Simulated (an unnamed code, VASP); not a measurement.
## TiO2: VASP beside the unnamed code

```
CELL_PARAMETERS angstrom
2.70603 -2.70666 0.00000
2.70603 2.70666 0.00000
-2.63353 0.00000 4.79664
ATOMIC_POSITIONS crystal
Ti 0.13411 0.86589 0.25000
Ti 0.86589 0.13411 0.75000
O 0.33122 0.08876 0.66715
O 0.66878 0.91124 0.33285
O 0.91309 0.66693 0.83285
O 0.08876 0.33122 0.16715
```

Alike in both runs: task single point; functional PBEsol; k mesh 6 × 6 × 4; no spin polarisation.

|  | VASP | unnamed code |
| --- | --- | --- |
| version | VASP 6.6.1 | unnamed code |
| potentials or method | VASP PAW PBE potentials, release 64 (Ti_sv, O), cutoff 520 eV | plane waves, PAW |
| occupations | gaussian, width 0.01 eV | fixed |
| valence electrons in the cell | 48 | 48 |

VASP gave:

```
rms of the force components (eV/Å) : 0.104
```

Q: What did the unnamed code give for the same quantities?

A: rms of the force components (eV/Å): 0.112.

VASP's potentials were made for PBE, not for PBEsol. Atom by atom the forces differ by 0.012 eV/Å (rms over components).
